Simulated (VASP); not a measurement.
# Hf (Im-3m) in VASP: further runs

The runs below take Hf through relaxation of cell and atoms, single point, with PBEsol.

All numbers are computed with VASP 6.6.1; they aren't measurements. Logs are shortened: lines on timing, memory, paths and dates and some standing lists are left out, and cuts for length are marked.

## (1) The cell of the first run

Symmetry: Im-3m, No. 229, cubic system. The conventional cell has a = 3.348 Å, b = 3.348 Å, c = 3.348 Å, α = 90.00°, β = 90.00°, γ = 90.00°. Hf (site symmetry m-3m) has 14 Hf at 2.90 to 3.35 Å within 3.8 Å.

## (2) Relaxation of cell and atoms, PBEsol

File INCAR:

```
SYSTEM = Hf
  ALGO = Fast
  EDIFF = 1E-6
  EDIFFG = -0.05
  ENCUT = 600
  GGA = PS
  IBRION = 2
  ISIF = 3
  ISMEAR = 0
  LASPH = .TRUE.
  LCHARG = .FALSE.
  LREAL = .FALSE.
  LWAVE = .FALSE.
  NELM = 80
  NSW = 80
  PREC = Accurate
  SIGMA = 0.1
```

File KPOINTS:

```
k-points
0
G
  8 8 8
  0 0 0
```

File POSCAR:

```
Hf
1.0
   -1.6738016144      1.6738016144      1.6738016144
    1.6738016144     -1.6738016144      1.6738016144
    1.6738016144      1.6738016144     -1.6738016144
Hf
1
Direct
    0.0000000000      0.0000000000      0.0000000000
```

Potentials or basis: VASP PAW PBE potentials, release 64 (Hf_pv).

On the command line:

```
> cat potpaw_PBE.64/Hf_pv/POTCAR > POTCAR
> mpirun -np 1 vasp_std > vasp.out
```

OUTCAR:

```text
SYSTEM = Hf
   EDIFF = 1E-6
   EDIFFG = -0.05
   ENCUT = 600
   GGA = PS
   IBRION = 2
   ISIF = 3
   ISMEAR = 0
   LASPH = .TRUE.
   LREAL = .FALSE.
   NELM = 80
   NSW = 80
   PREC = Accurate

 ion  position               nearest neighbor table
   1  0.000  0.000  0.000-

  LATTYP: Found a body centered cubic cell.
 ALAT       =     3.3476032288

  Lattice vectors:

 A1 = (  -1.6738016144,   1.6738016144,   1.6738016144)
 A2 = (   1.6738016144,  -1.6738016144,   1.6738016144)
 A3 = (   1.6738016144,   1.6738016144,  -1.6738016144)

Analysis of symmetry for initial positions (statically):
=====================================================================
 Subroutine PRICEL returns:
 Original cell was already a primitive cell.

 Routine SETGRP: Setting up the symmetry group for a
 body centered cubic supercell.

 Subroutine GETGRP returns: Found 48 space group operations
[... 9 lines left out ...]

 Routine SETGRP: Setting up the symmetry group for a
 body centered cubic supercell.

 Subroutine GETGRP returns: Found 48 space group operations
[... 11 lines left out ...]
                                     Primitive cell

  volume of cell :      18.7574

  direct lattice vectors                    reciprocal lattice vectors
    -1.673801614  1.673801614  1.673801614     0.000000000  0.298721184  0.298721184
     1.673801614 -1.673801614  1.673801614     0.298721184  0.000000000  0.298721184
     1.673801614  1.673801614 -1.673801614     0.298721184  0.298721184  0.000000000

  length of vectors
     2.899109438  2.899109438  2.899109438     0.422455550  0.422455550  0.422455550

  position of ions in fractional coordinates (direct lattice)
     0.000000000  0.000000000  0.000000000

  ion indices of the primitive-cell ions
   primitive index   ion index
                 1           1

----------------------------------------------------------------------------------------

 KPOINTS: k-points

Automatic generation of k-mesh.
 Grid dimensions read from file:
 generate k-points for:    8    8    8

 Generating k-lattice:

  Cartesian coordinates                     Fractional coordinates (reciprocal lattice)
     0.000000000  0.037340148  0.037340148     0.125000000  0.000000000  0.000000000
     0.037340148  0.000000000  0.037340148     0.000000000  0.125000000  0.000000000
     0.037340148  0.037340148  0.000000000     0.000000000  0.000000000  0.125000000

  Length of vectors
     0.052806944  0.052806944  0.052806944

  Shift w.r.t. Gamma in fractional coordinates (k-lattice)
     0.000000000  0.000000000  0.000000000

 Subroutine IBZKPT returns following result:
 ===========================================

 Found     29 irreducible k-points:

 Following reciprocal coordinates:
            Coordinates               Weight
  0.000000  0.000000  0.000000      1.000000
  0.125000  0.000000  0.000000     12.000000
  0.250000  0.000000  0.000000     12.000000
  0.375000  0.000000  0.000000     12.000000
  0.500000  0.000000  0.000000      6.000000
  0.125000  0.125000  0.000000     24.000000
[... 16 lines left out ...]
 -0.250000  0.250000  0.250000      6.000000
 -0.375000  0.375000  0.250000     24.000000
 [... further k-points ...]
   k-points           NKPTS =     29   k-points in BZ     NKDIM =     29   number of bands    NBANDS=      9
   number of dos      NEDOS =    301   number of ions     NIONS =      1
   total plane-waves  NPLWV =  13824
   dimension x,y,z NGX =    24 NGY =   24 NGZ =   24
   dimension x,y,z NGXF=    48 NGYF=   48 NGZF=   48
   ions per type =               1
   NGX,Y,Z   is equivalent  to a cutoff of  13.76, 13.76, 13.76 a.u.
   NGXF,Y,Z  is equivalent  to a cutoff of  27.53, 27.53, 27.53 a.u.
 SYSTEM =  Hf
   PREC   = accura    normal or accurate (medium, high low for compatibility)
   ISTART =      0    job   : 0-new  1-cont  2-samecut
   ICHARG =      2    charge: 1-file 2-atom 10-const
   ISPIN  =      1    spin polarized calculation?
   LNONCOLLINEAR =      F non collinear calculations
   LSORBIT =      F    spin-orbit coupling
   LASPH  =      T    aspherical Exc in radial PAW
   ENCUT  =  600.0 eV  44.10 Ry    6.64 a.u.   5.79  5.79  5.79*2*pi/ulx,y,z
   NELM   =     80;   NELMIN=  2; NELMDL= -5     # of ELM steps
   EDIFF  = 0.1E-05   stopping-criterion for ELM
   LREAL  =      F    real-space projection
   EDIFFG = -.5E-01   stopping-criterion for IOM
   NSW    =     80    number of steps for IOM
   IBRION =      2    ionic relax: 0-MD 1-quasi-New 2-CG
   NFREE  =      1    steps in history (QN), initial steepest desc. (CG)
   ISIF   =      3    stress and relaxation
   ISYM   =      2    0-nonsym 1-usesym 2-fastsym
   POTIM  = 0.5000    time-step for ionic-motion
   TEBEG  =    0.0;   TEEND  =   0.0 temperature during run
   PSTRESS=    0.0 pullay stress
   NELECT =      10.0000    total number of electrons
   NUPDOWN=      -1.0000    fix difference up-down
   EMIN   =  10.00;   EMAX   =-10.00  energy-range for DOS
   EFERMI =   0.00;   METHOD = LEGACY
   ISMEAR =     0;   SIGMA  =   0.10  broadening in eV -4-tet -1-fermi 0-gaus
   EFERMI_NEDOS =   21; number of points for ismear=-14 and -15
   IALGO  =     68    algorithm
   IMIX   =      4    mixing-type and parameters
     AMIX     =   0.40;   BMIX     =  1.00
     AMIX_MAG =   1.60;   BMIX_MAG =  1.00
  volume/ion in A,a.u.               =      18.76       126.58
  Fermi-wavevector in a.u.,A,eV,Ry     =   1.327448  2.508513 23.975074  1.762118
  Thomas-Fermi vector in A             =   2.456760
   LORBIT       =      0    0 simple, 1 ext, 2 COOP (PROOUT), +10 PAW based schemes
   GGA     = PS    functional components
   LHFCALC =     F    Hartree Fock is set to
   AEXX    =    0.0000 exact exchange contribution
   IVDW    =     0    specifies the selected vdW correction
   LEPSILON=     F    determine dielectric tensor
   LRPA    =     F    only Hartree local field effects (RPA)
 conjugate gradient relaxation of ions
 non-spin polarized calculation
 RMM-DIIS sequential band-by-band and
 Gauss-broadening in eV      SIGMA  =   0.10
  energy-cutoff  :      600.00
  volume of cell :       18.76
 maximum number of plane-waves:       638
   NGX = 11   NGY = 11   NGZ = 11

--------------------------------------- Ionic step        1  -------------------------------------------

 number of electron      10.0000000 magnetization

 number of electron       9.9999998 magnetization

 Free energy of the ion-electron system (eV)
  ---------------------------------------------------
  ext. energy  EPLUGINS =         0.00000000
  ---------------------------------------------------
  free energy    TOTEN  =       -10.22260679 eV

  energy without entropy =      -10.21194980  energy(sigma->0) =      -10.21727830

------------------------ aborting loop because EDIFF is reached ----------------------------------------

  FORCE on cell =-STRESS in cart. coord.  units (eV):
  Direction    XX          YY          ZZ          XY          YZ          ZX
  --------------------------------------------------------------------------------------
  -------------------------------------------------------------------------------------
  Total        2.0412552      2.0412552      2.0412552     -0.0000000      0.0000000      0.0000000
  in kB      174.3556214    174.3556214    174.3556214     -0.0000000      0.0000000      0.0000000
  external PRESSURE =     174.3556214 kB  Pullay stress =       0.0000000 kB

 VOLUME and BASIS-vectors are now :
 -----------------------------------------------------------------------------
  energy-cutoff  :      600.00
  volume of cell :       18.76
      direct lattice vectors                 reciprocal lattice vectors
    -1.673801614  1.673801614  1.673801614     0.000000000  0.298721184  0.298721184
     1.673801614 -1.673801614  1.673801614     0.298721184  0.000000000  0.298721184
     1.673801614  1.673801614 -1.673801614     0.298721184  0.298721184  0.000000000
[... 71 lines left out ...]
 POSITION                                       TOTAL-FORCE (eV/Angst)
 -----------------------------------------------------------------------------------
      0.00000      0.00000      0.00000        -0.000000     -0.000000      0.000000
 -----------------------------------------------------------------------------------
    total drift:                               -0.000000      0.000000      0.000000

  FREE ENERGIE OF THE ION-ELECTRON SYSTEM (eV)
  ---------------------------------------------------
  free  energy   TOTEN  =       -10.3453552327 eV

  energy  without entropy=      -10.3357810988  energy(sigma->0) =      -10.34056817

--------------------------------------- Ionic step        4  -------------------------------------------

 number of electron       9.9999998 magnetization

 Free energy of the ion-electron system (eV)
  ---------------------------------------------------
  ext. energy  EPLUGINS =         0.00000000
  ---------------------------------------------------
  free energy    TOTEN  =       -10.34545298 eV

  energy without entropy =      -10.33583537  energy(sigma->0) =      -10.34064418

 E-fermi :   4.7321     XC(G=0): -11.6286

 val. band max:        4.6948005114   @ k =  -0.3750   0.3750   0.1250
 cond. band min:       4.7506379051   @ k =   0.2500   0.2500   0.0000
 fundamental gap:      0.0558373938
 Fermi energy:         4.7321335111

 k-point     1 :       0.0000    0.0000    0.0000
  band No.  band energies     occupation
      1     -24.8279      2.00000
      2     -24.8279      2.00000
      3     -24.8279      2.00000
      4      -2.4429      2.00000
      5       6.3063      0.00000
      6       6.3063      0.00000
      7       6.3063      0.00000
      8       9.2538      0.00000
      9       9.2538      0.00000

 k-point     2 :       0.1250    0.0000    0.0000
  band No.  band energies     occupation
      1     -24.9815      2.00000
      2     -24.8753      2.00000
      3     -24.8288      2.00000
      4      -1.8430      2.00000
      5       5.9010      0.00000
      6       6.0896      0.00000
      7       6.9104      0.00000
      8       8.7370      0.00000
      9       9.2554      0.00000
[... 253 lines left out ...]
 k-point    24 :      -0.3750    0.3750    0.2500
  band No.  band energies     occupation
      1     -25.5562      2.00000
      2     -25.2797      2.00000
      3     -25.1906      2.00000
      4       2.4897      2.00000
      5       3.5597      2.00000
      6       6.6207      0.00000
      7       7.1555      0.00000
      8      10.1215      0.00000
      9      10.5615      0.00000

 [... further k-points ...]
[... 5 lines left out ...]
  --------------------------------------------------------------------------------------
  -------------------------------------------------------------------------------------
  Total        0.0113836      0.0113836      0.0113836     -0.0000000     -0.0000000     -0.0000000
  in kB        0.8582039      0.8582039      0.8582039     -0.0000000     -0.0000000     -0.0000000
  external PRESSURE =       0.8582039 kB  Pullay stress =       0.0000000 kB

 VOLUME and BASIS-vectors are now :
 -----------------------------------------------------------------------------
  energy-cutoff  :      600.00
  volume of cell :       21.25
      direct lattice vectors                 reciprocal lattice vectors
    -1.744938096  1.744938096  1.744938096     0.000000000  0.286543117  0.286543117
     1.744938096 -1.744938096  1.744938096     0.286543117  0.000000000  0.286543117
     1.744938096  1.744938096 -1.744938096     0.286543117  0.286543117  0.000000000

 POSITION                                       TOTAL-FORCE (eV/Angst)
 -----------------------------------------------------------------------------------
      0.00000      0.00000      0.00000        -0.000000     -0.000000     -0.000000
 -----------------------------------------------------------------------------------
    total drift:                                0.000000      0.000000      0.000000

  FREE ENERGIE OF THE ION-ELECTRON SYSTEM (eV)
  ---------------------------------------------------
  free  energy   TOTEN  =       -10.3454529838 eV

  energy  without entropy=      -10.3358353744  energy(sigma->0) =      -10.34064418

 reached required accuracy - stopping structural energy minimisation
```

It took 16 s on 1 thread of Intel Xeon Platinum 8259CL at 2.50GHz (Skylake/Cascade Lake), shared host; peak memory 0.15 GiB.

What came out:

```yaml
Free_energy: -10.3455 eV
Relaxed_volume: 21.25 Å³/atom
Relaxed_cell: a = 3.022 Å, b = 3.022 Å, c = 3.022 Å, α = 109.47°, β = 109.47°, γ = 109.47°
Space_group_after_relaxing_to_0.05_Å: Im-3m (No. 229)
Energy_gained_by_relaxing: 122.8 meV/atom
Ionic_steps: 4
Pressure_after_relaxing: 0.1 GPa
Band_gap_on_the_k_mesh: zero (band 5 reaches 6.31 eV, above the bottom of band 6 at 3.96 eV)
```

Step by step:
```csv
step,energy change (eV),largest force (eV/Å),pressure (GPa),volume (Å³)
1,0.0000,0.0000,17.44,18.76
2,0.0488,0.0000,-13.50,24.86
3,-0.1227,0.0000,-0.44,21.33
4,-0.1228,0.0000,0.09,21.25
```

Final structure:
```
Hf
1.0
    -1.74494    1.74494    1.74494
     1.74494   -1.74494    1.74494
     1.74494    1.74494   -1.74494
Hf
1
Direct
  0.00000 0.00000 0.00000
```

Levels at points of the mesh, in eV from the Fermi level:
| k point | band 3 | band 4 | band 5 | band 6 | band 7 | band 8 |
| --- | --- | --- | --- | --- | --- | --- |
| (0.00, 0.00, 0.00) | -29.56 | -7.18 | 1.57 | 1.57 | 1.57 | 4.52 |
| (0.50, 0.00, 0.00) | -29.57 | -3.51 | -0.57 | 1.33 | 4.37 | 5.43 |
| (0.50, 0.50, 0.50) | -30.24 | -2.77 | -2.77 | 7.20 | 7.20 | 7.20 |

Caveat: the PAW data sets were made with another functional, which shifts forces and pressure a little; spin-orbit coupling is left out, which moves the levels of the heavy elements.

[end of part 1 of 2]
